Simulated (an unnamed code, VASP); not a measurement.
## Two plane-wave programs on KHCO2

```
K H C O
1.0
     2.96560   -3.47558    0.00000
     2.96560    3.47558    0.00000
     0.00000    0.00000    7.05183
K H C O
2 2 2 4
Cartesian
  0.0000 0.0000 3.5259
  0.0000 0.0000 0.0000
  2.9656 0.4059 1.7630
  2.9656 -0.4059 5.2889
  2.9656 -0.7079 1.7630
  2.9656 0.7079 5.2889
  1.8331 -1.2907 1.7630
  1.8331 1.2907 5.2889
  4.0981 1.2907 5.2889
  4.0981 -1.2907 1.7630
```

Alike in both runs: task relaxation of cell and atoms; functional LDA; k mesh 4 × 4 × 4; occupations gaussian, width 0.1 eV; no spin polarisation.

|  | VASP | unnamed code |
| --- | --- | --- |
| version | VASP 6.6.1 | unnamed code |
| potentials or method | VASP PAW LDA potentials, release 64 (K_sv, H, C, O), cutoff 600 eV | scalar-relativistic, plane waves, PAW |
| valence electrons in the cell | 52 | 52 |

VASP gave:

| Quantity | Value |
| --- | --- |
| gap on the k mesh at the Fermi level, each at its own relaxed structure (eV) | 3.76 |
| relaxed volume (Å³/atom) | 12.29 |
| relaxed length of the cell vector where the two differ most in proportion (Å) | 4.326 |

Q: What did the unnamed code give for the same quantities?

A: gap on the k mesh at the Fermi level, each at its own relaxed structure (eV): 3.85; relaxed volume (Å³/atom): 12.34; relaxed length of the cell vector where the two differ most in proportion (Å): 4.331.

LDA's correlation is that of Perdew and Zunger in VASP and of Perdew and Wang (1992) in the unnamed code.

Noted on VASP's run: the volume moved by over 15 %.

How long it took:

|  | VASP | unnamed code |
| --- | --- | --- |
| wall time | not given | 27 s |
| run on | 1 core | 4 threads |
| processor | AMD EPYC 9R45 (Zen 5) | Intel Xeon at 2.5 GHz (Skylake/Cascade Lake) |
| launch command | `mpirun -np 1 vasp_std > vasp.out` | `dft run input.yaml --threads 4 --pin off --max-ram 10240MiB --backend cpu --events-out ev --progress --plain --runs-dir out` |

Each time is that of a single run on a host shared with other jobs, which can slow it. The unnamed code's time covers its whole relaxation, of 7 steps. The unnamed code was a development build. These times show the scale of the cost.
